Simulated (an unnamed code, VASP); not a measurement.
# NiO: VASP beside the unnamed code

INCAR

```
ALGO = Normal ; EDIFF = 1E-7
EDIFFG = -0.003 ; ENCUT = 700
GGA = PE ; GGA_COMPAT = F
IBRION = 2 ; ISIF = 3
ISMEAR = 0 ; ISPIN = 2
LASPH = T ; LCHARG = F
LDAU = T ; LDAUJ = 0 0
LDAUL = 2 -1 ; LDAUPRINT = 1
LDAUTYPE = 2 ; LDAUU = 6 0
LMAXMIX = 4 ; LORBIT = 11
LREAL = F ; LWAVE = F
MAGMOM = 2 -2 0 0 ; NELM = 200
NELMIN = 4 ; NSW = 80
PREC = Accurate ; SIGMA = 0.01
```

Contents of KPOINTS:

```
k-points
0
Gamma
  6 6 6
```

The input POSCAR:

```
NiO
1.0
    2.0885000000      2.0885000000      4.1770000000
    4.1770000000      2.0885000000      2.0885000000
    2.0885000000      4.1770000000      2.0885000000
Ni O
2 2
Direct
    0.0000000000      0.0000000000      0.0000000000
    0.5000000000      0.5000000000      0.5000000000
    0.2500000000      0.2500000000      0.2500000000
    0.7500000000      0.7500000000      0.7500000000
```

Input for the unnamed code:

```yaml
crystal:
  lattice:
    - [2.0885, 2.0885, 4.177]
    - [4.177, 2.0885, 2.0885]
    - [2.0885, 4.177, 2.0885]
  atoms:
    - { symbol: Ni, position: [0.0, 0.0, 0.0], spin: 2.0 }
    - { symbol: Ni, position: [0.5, 0.5, 0.5], spin: -2.0 }
    - { symbol: O, position: [0.25, 0.25, 0.25] }
    - { symbol: O, position: [0.75, 0.75, 0.75] }
magnetization:
  spin_polarized: true
scf:
  occupations: { method: fixed }
output:
  forces: true
  stress: true
  populations: true
  write_density: true
  write_potential: true
  elf: true
  volumetric_format: npy
hamiltonian:
  hubbard: { sites: [{ species: Ni, l: d, u_eff: 6.0 }] }
  xc: pbe
relax:
  f_tol: 0.003
  cell: { stress_tol: 0.02 }
kpoints:
  mp_grid: { grid: [6, 6, 6] }
```

Alike in both runs: task relaxation of cell and atoms; functional PBE; k mesh 6 × 6 × 6; collinear spin; Hubbard terms Ni d U = 6.0 eV.

```csv
,VASP,unnamed code
version,VASP 6.6.1,unnamed code
potentials or method,"VASP PAW PBE potentials, release 64 (Ni_sv_GW, O)","scalar-relativistic, plane waves, PAW"
plane-wave cutoff (eV),700,420
occupations,"gaussian, width 0.01 eV",fixed
valence electrons in the cell,48,48
```

|  | VASP | unnamed code | unnamed code less VASP |
| --- | --- | --- | --- |
| gap on the k mesh at the Fermi level, each at its own relaxed structure (eV) | 2.88 | 2.77 | -0.116 |
| net moment per atom (μB) | 0.00 | 0.00 | 0.000 |
| size of the moment on the site where the two differ most (μB) | 1.74 | 1.68 | -0.058 |
| relaxed volume (Å³/atom) | 9.48 | 9.59 | +0.114 |
| relaxed length of the cell vector where the two differ most in proportion (Å) | 5.180 | 5.200 | +0.0196 |

Site moments also hang on the region over which each program counts them. The programs project onto different local orbitals, so the same U acts differently, and such runs can settle in different states. The unnamed code's warnings: end state compared, metallic iterate.

How long it took:

|  | VASP | unnamed code |
| --- | --- | --- |
| wall time | not given | 6.7 s |
| run on | 1 core | 4 threads |
| processor | Intel Xeon 6975P-C (Granite Rapids) | Intel Xeon 6975P-C (Granite Rapids) |
| launch command | `mpirun -np 1 vasp_std > vasp.out` | `dft run input.yaml --threads 4 --pin off --max-ram 8192MiB --backend cpu --events-out ev --progress --plain --runs-dir out` |

Each run was timed once on a shared host, so it is rough. The unnamed code's time covers its whole relaxation, of 10 steps. The unnamed code was a development build.
